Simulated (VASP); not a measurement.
# MnHg (Pm-3m) in VASP: single point with PBEsol

Aim: the single point of MnHg with PBEsol.

All numbers are computed with VASP 6.6.1; they aren't measurements. Logs are shortened: lines on timing, memory, paths and dates and some standing lists are left out, and cuts for length are marked.

**1. The cell of the first run**

Symmetry: Pm-3m, No. 221, cubic system. The conventional cell has a = 3.315 Å, b = 3.315 Å, c = 3.315 Å, α = 90.00°, β = 90.00°, γ = 90.00°. Within 3.8 Å of Mn (site symmetry m-3m) lie 8 Hg at 2.87 Å and 6 Mn at 3.31 to 3.32 Å. Hg (site symmetry m-3m) has 8 Mn at 2.87 Å and 6 Hg at 3.31 Å within 3.8 Å.

**2. Single point, PBEsol, collinear spin, ferromagnetic start**

Input file INCAR:

```
ALGO = Normal
EDIFF = 1E-6
ENCUT = 500
GGA = PS
GGA_COMPAT = False
ISIF = 2
ISMEAR = -1
ISPIN = 2
LASPH = True
LCHARG = False
LMAXMIX = 4
LORBIT = 11
LREAL = False
LWAVE = False
MAGMOM = 4.5 4.5 0 0
NBANDS = 37
NELM = 200
PREC = Accurate
SIGMA = 0.1
```

Input file KPOINTS:

```
k-points
0
Gamma
  8 8 8
```

Input file POSCAR:

```
MnHg
1.0
    0.0000000000      3.3150000000      3.3150000000
    3.3150000000      0.0000000000      3.3150000000
    3.3150000000      3.3150000000      0.0000000000
Mn Hg
2 2
Direct
    0.2500000000      0.2500000000      0.2500000000
    0.7500000000      0.7500000000      0.7500000000
    0.0000000000      0.0000000000      0.0000000000
    0.5000000000      0.5000000000      0.5000000000
```

Potentials or basis: VASP PAW PBE potentials, release 64 (Mn_pv, Hg).

The run is started by

```console
> cat potpaw_PBE.64/Mn_pv/POTCAR potpaw_PBE.64/Hg/POTCAR > POTCAR
> mpirun -np 1 vasp_std > vasp.out
```

OUTCAR:

```text
EDIFF = 1E-6
   ENCUT = 500
   GGA = PS
   ISIF = 2
   ISMEAR = -1
   ISPIN = 2
   LASPH = True
   LORBIT = 11
   LREAL = False
   NELM = 200
   PREC = Accurate

 ion  position               nearest neighbor table
   1  0.250  0.250  0.250-   3 2.87   4 2.87   3 2.87   3 2.87   3 2.87   4 2.87   4 2.87   4 2.87

   2  0.750  0.750  0.750-   3 2.87   4 2.87   4 2.87   4 2.87   4 2.87   3 2.87   3 2.87   3 2.87

   3  0.000  0.000  0.000-   1 2.87   2 2.87   2 2.87   2 2.87   2 2.87   1 2.87   1 2.87   1 2.87
                             4 3.31   4 3.31   4 3.31   4 3.31   4 3.31   4 3.31
   4  0.500  0.500  0.500-   1 2.87   2 2.87   1 2.87   1 2.87   1 2.87   2 2.87   2 2.87   2 2.87
                             3 3.31   3 3.31   3 3.31   3 3.31   3 3.31   3 3.31

  LATTYP: Found a face centered cubic cell.
 ALAT       =     6.6300000000

  Lattice vectors:

 A1 = (   0.0000000000,   3.3150000000,   3.3150000000)
 A2 = (   3.3150000000,   0.0000000000,   3.3150000000)
 A3 = (   3.3150000000,   3.3150000000,   0.0000000000)

Analysis of symmetry for initial positions (statically):
=====================================================================
 Subroutine PRICEL returns following result:

  LATTYP: Found a simple cubic cell.
 ALAT       =     3.3150000000

  Lattice vectors:

 A1 = (  -3.3150000000,   0.0000000000,   0.0000000000)
 A2 = (   0.0000000000,   0.0000000000,   3.3150000000)
 A3 = (   0.0000000000,   3.3150000000,   0.0000000000)

   2 primitive cells build up your supercell.

 Routine SETGRP: Setting up the symmetry group for a
 face centered cubic supercell.

 Subroutine GETGRP returns: Found 48 space group operations
 (whereof 48 operations were pure point group operations)
 out of a pool of 48 trial point group operations.

The static configuration has the point symmetry O_h .

Analysis of symmetry for dynamics (positions and initial velocities):
=====================================================================
 Subroutine PRICEL returns following result:

  LATTYP: Found a simple cubic cell.
 ALAT       =     3.3150000000

  Lattice vectors:

 A1 = (  -3.3150000000,   0.0000000000,   0.0000000000)
 A2 = (   0.0000000000,   0.0000000000,   3.3150000000)
 A3 = (   0.0000000000,   3.3150000000,   0.0000000000)

   2 primitive cells build up your supercell.

 Routine SETGRP: Setting up the symmetry group for a
 face centered cubic supercell.

 Subroutine GETGRP returns: Found 48 space group operations
 (whereof 48 operations were pure point group operations)
 out of a pool of 48 trial point group operations.

The dynamic configuration has the point symmetry O_h .

Analysis of structural, dynamic, and magnetic symmetry:
=====================================================================
 Subroutine PRICEL returns following result:

  LATTYP: Found a simple cubic cell.
 ALAT       =     3.3150000000

  Lattice vectors:

 A1 = (  -3.3150000000,   0.0000000000,   0.0000000000)
 A2 = (   0.0000000000,   0.0000000000,   3.3150000000)
 A3 = (   0.0000000000,   3.3150000000,   0.0000000000)

   2 primitive cells build up your supercell.

 Routine SETGRP: Setting up the symmetry group for a
 face centered cubic supercell.

 Subroutine GETGRP returns: Found 48 space group operations
 (whereof 48 operations were pure point group operations)
 out of a pool of 48 trial point group operations.

The overall configuration has the point symmetry O_h .

 Subroutine INISYM returns: Found 48 space group operations
 (whereof 48 operations are pure point group operations),
 and found     2 'primitive' translations

----------------------------------------------------------------------------------------

                                     Primitive cell

  volume of cell :      36.4293

  direct lattice vectors                    reciprocal lattice vectors
    -3.315000000  0.000000000  0.000000000    -0.301659125  0.000000000  0.000000000
     0.000000000  0.000000000  3.315000000     0.000000000  0.000000000  0.301659125
     0.000000000  3.315000000  0.000000000     0.000000000  0.301659125  0.000000000

  length of vectors
     3.315000000  3.315000000  3.315000000     0.301659125  0.301659125  0.301659125

  position of ions in fractional coordinates (direct lattice)
     0.500000000  0.500000000  0.500000000
     0.000000000  0.000000000  0.000000000

  ion indices of the primitive-cell ions
   primitive index   ion index
                 1           1
                 2           3

----------------------------------------------------------------------------------------

 KPOINTS: k-points

Automatic generation of k-mesh.
 Grid dimensions read from file:
 generate k-points for:    8    8    8

 Generating k-lattice:

  Cartesian coordinates                     Fractional coordinates (reciprocal lattice)
    -0.018853695  0.018853695  0.018853695     0.125000000  0.000000000  0.000000000
     0.018853695 -0.018853695  0.018853695     0.000000000  0.125000000  0.000000000
     0.018853695  0.018853695 -0.018853695     0.000000000  0.000000000  0.125000000

  Length of vectors
     0.032655558  0.032655558  0.032655558

  Shift w.r.t. Gamma in fractional coordinates (k-lattice)
     0.000000000  0.000000000  0.000000000

 Subroutine IBZKPT returns following result:
 ===========================================

 Found     29 irreducible k-points:

 Following reciprocal coordinates:
            Coordinates               Weight
  0.000000  0.000000  0.000000      1.000000
  0.125000  0.000000  0.000000      8.000000
  0.250000  0.000000  0.000000      8.000000
  0.375000  0.000000  0.000000      8.000000
  0.500000  0.000000  0.000000      4.000000
  0.125000  0.125000  0.000000      6.000000
[... 16 lines left out ...]
  0.500000  0.250000  0.125000     48.000000
 -0.375000  0.250000  0.125000     24.000000
 [... further k-points ...]
   k-points           NKPTS =     29   k-points in BZ     NKDIM =     29   number of bands    NBANDS=     37
   number of dos      NEDOS =    301   number of ions     NIONS =      4
   total plane-waves  NPLWV =  46656
   dimension x,y,z NGX =    36 NGY =   36 NGZ =   36
   dimension x,y,z NGXF=    72 NGYF=   72 NGZF=   72
   ions per type =               2   2
   NGX,Y,Z   is equivalent  to a cutoff of  12.77, 12.77, 12.77 a.u.
   NGXF,Y,Z  is equivalent  to a cutoff of  25.53, 25.53, 25.53 a.u.
 SYSTEM =  unknown system
   PREC   = accura    normal or accurate (medium, high low for compatibility)
   ISTART =      0    job   : 0-new  1-cont  2-samecut
   ICHARG =      2    charge: 1-file 2-atom 10-const
   ISPIN  =      2    spin polarized calculation?
   LNONCOLLINEAR =      F non collinear calculations
   LSORBIT =      F    spin-orbit coupling
   LASPH  =      T    aspherical Exc in radial PAW
   ENCUT  =  500.0 eV  36.75 Ry    6.06 a.u.   8.55  8.55  8.55*2*pi/ulx,y,z
   NELM   =    200;   NELMIN=  2; NELMDL= -5     # of ELM steps
   EDIFF  = 0.1E-05   stopping-criterion for ELM
   LREAL  =      F    real-space projection
   EDIFFG = 0.1E-04   stopping-criterion for IOM
   NSW    =      0    number of steps for IOM
   IBRION =     -1    ionic relax: 0-MD 1-quasi-New 2-CG
   NFREE  =      0    steps in history (QN), initial steepest desc. (CG)
   ISIF   =      2    stress and relaxation
   ISYM   =      2    0-nonsym 1-usesym 2-fastsym
   POTIM  = 0.5000    time-step for ionic-motion
   TEBEG  =    0.0;   TEEND  =   0.0 temperature during run
   PSTRESS=    0.0 pullay stress
   NELECT =      50.0000    total number of electrons
   NUPDOWN=      -1.0000    fix difference up-down
   EMIN   =  10.00;   EMAX   =-10.00  energy-range for DOS
   EFERMI =   0.00;   METHOD = LEGACY
   ISMEAR =    -1;   SIGMA  =   0.10  broadening in eV -4-tet -1-fermi 0-gaus
   EFERMI_NEDOS =   21; number of points for ismear=-14 and -15
   IALGO  =     38    algorithm
   IMIX   =      4    mixing-type and parameters
     AMIX     =   0.40;   BMIX     =  1.00
     AMIX_MAG =   1.60;   BMIX_MAG =  1.00
  volume/ion in A,a.u.               =      18.21       122.92
  Fermi-wavevector in a.u.,A,eV,Ry     =   1.444014  2.728790 28.370534  2.085175
  Thomas-Fermi vector in A             =   2.562356
   LORBIT       =     11    0 simple, 1 ext, 2 COOP (PROOUT), +10 PAW based schemes
   GGA     = PS    functional components
   LHFCALC =     F    Hartree Fock is set to
   AEXX    =    0.0000 exact exchange contribution
   IVDW    =     0    specifies the selected vdW correction
   LEPSILON=     F    determine dielectric tensor
   LRPA    =     F    only Hartree local field effects (RPA)
 spin polarized calculation
  energy-cutoff  :      500.00
  volume of cell :       72.86
 maximum number of plane-waves:      1868
 NGX is ok and might be reduce to    36

 number of electron      49.9999995 magnetization       7.7745725

 Free energy of the ion-electron system (eV)
  ---------------------------------------------------
  ext. energy  EPLUGINS =         0.00000000
  ---------------------------------------------------
  free energy    TOTEN  =       -19.13384436 eV

  energy without entropy =      -19.02779403  energy(sigma->0) =      -19.08081920

 E-fermi :   5.3336     XC(G=0): -11.8384

 val. band max:        5.3065369537   @ k =  -0.2500   0.3750   0.1250
 cond. band min:       5.3427356778   @ k =   0.2500   0.1250   0.0000
 fundamental gap:      0.0361987241
 Fermi energy:         5.3336417415

 spin component 1

 k-point     1 :       0.0000    0.0000    0.0000
  band No.  band energies     occupation
      1     -44.6250      1.00000
      2     -44.6250      1.00000
      3     -44.6250      1.00000
      4     -44.6113      1.00000
      5     -44.6113      1.00000
      6     -44.6113      1.00000
[... 29 lines left out ...]
     36      10.1778      0.00000
     37      10.1778      0.00000

 k-point     2 :       0.1250    0.0000    0.0000
  band No.  band energies     occupation
      1     -44.6245      1.00000
      2     -44.6245      1.00000
      3     -44.6245      1.00000
      4     -44.6119      1.00000
      5     -44.6118      1.00000
      6     -44.6118      1.00000
[... 29 lines left out ...]
     36      11.0158      0.00000
     37      11.0158      0.00000
[... 838 lines left out ...]
     36      13.9511      0.00000
     37      14.9834      0.00000

 k-point    24 :      -0.3750    0.2500    0.1250
  band No.  band energies     occupation
      1     -44.6244      1.00000
      2     -44.6244      1.00000
      3     -44.6182      1.00000
      4     -44.6182      1.00000
      5     -44.6121      1.00000
      6     -44.6121      1.00000
[... 29 lines left out ...]
     36      12.8556      0.00000
     37      15.8887      0.00000

 [... further k-points ...]

 spin component 2

 k-point     1 :       0.0000    0.0000    0.0000
  band No.  band energies     occupation
      1     -40.6532      1.00000
      2     -40.6532      1.00000
      3     -40.6532      1.00000
      4     -40.6363      1.00000
      5     -40.6363      1.00000
      6     -40.6363      1.00000
[... 29 lines left out ...]
     36      10.9608      0.00000
     37      10.9610      0.00000

 k-point     2 :       0.1250    0.0000    0.0000
  band No.  band energies     occupation
      1     -40.6526      1.00000
      2     -40.6526      1.00000
      3     -40.6525      1.00000
      4     -40.6370      1.00000
      5     -40.6369      1.00000
      6     -40.6369      1.00000
[... 29 lines left out ...]
     36      11.9719      0.00000
     37      11.9719      0.00000
[... 838 lines left out ...]
     36      14.8298      0.00000
     37      15.8849      0.00000

 k-point    24 :      -0.3750    0.2500    0.1250
  band No.  band energies     occupation
      1     -40.6526      1.00000
      2     -40.6526      1.00000
      3     -40.6448      1.00000
      4     -40.6448      1.00000
      5     -40.6372      1.00000
      6     -40.6372      1.00000
[... 29 lines left out ...]
     36      13.7688      0.00000
     37      16.6418      0.00000

 [... further k-points ...]
[... 5 lines left out ...]
  --------------------------------------------------------------------------------------
  -------------------------------------------------------------------------------------
  Total       -2.1404273     -2.1404273     -2.1404273      0.0000000      0.0000000      0.0000000
  in kB      -47.0685119    -47.0685119    -47.0685119      0.0000000      0.0000000      0.0000000
  external PRESSURE =     -47.0685119 kB  Pullay stress =       0.0000000 kB

 VOLUME and BASIS-vectors are now :
 -----------------------------------------------------------------------------
  energy-cutoff  :      500.00
  volume of cell :       72.86
      direct lattice vectors                 reciprocal lattice vectors
     0.000000000  3.315000000  3.315000000    -0.150829563  0.150829563  0.150829563
     3.315000000  0.000000000  3.315000000     0.150829563 -0.150829563  0.150829563
     3.315000000  3.315000000  0.000000000     0.150829563  0.150829563 -0.150829563

 POSITION                                       TOTAL-FORCE (eV/Angst)
 -----------------------------------------------------------------------------------
      1.65750      1.65750      1.65750        -0.000000     -0.000000     -0.000000
      4.97250      4.97250      4.97250         0.000000      0.000000      0.000000
      0.00000      0.00000      0.00000        -0.000000     -0.000000      0.000000
      3.31500      3.31500      3.31500        -0.000000      0.000000      0.000000
 -----------------------------------------------------------------------------------
    total drift:                                0.000000      0.000000      0.000000

  FREE ENERGIE OF THE ION-ELECTRON SYSTEM (eV)
  ---------------------------------------------------
  free  energy   TOTEN  =       -19.1338443630 eV

  energy  without entropy=      -19.0277940328  energy(sigma->0) =      -19.08081920

 total charge

# of ion       s       p       d       tot
------------------------------------------
    1        0.252   6.174   4.976  11.402
    2        0.252   6.174   4.976  11.402
    3        0.815   0.515   9.248  10.577
    4        0.815   0.515   9.248  10.577
--------------------------------------------------
tot          2.133  13.378  28.448  43.959

 magnetization (x)

# of ion       s       p       d       tot
------------------------------------------
    1        0.026   0.015   3.751   3.791
    2        0.026   0.015   3.751   3.791
    3       -0.042  -0.055   0.045  -0.052
    4       -0.042  -0.055   0.045  -0.052
--------------------------------------------------
tot         -0.033  -0.081   7.592   7.478
```

Run time: 2.8 min. Hardware: 1 thread of Intel Xeon 8481C, shared host; peak memory 0.3 GiB.

Results:

```
Free energy                                           : -19.1338 eV
Pressure                                              : -4.7 GPa
Net moment                                            : 7.77 μB per cell
Site moments                                          : Mn +3.79; Hg -0.05 μB
Valence electrons inside the program's atomic spheres : Mn 11.40; Hg 10.58
```

Caveat: the cell stands under tension; the PAW data sets were made with another functional, which shifts forces and pressure a little; spin-orbit coupling is left out, which moves the levels of the heavy elements.
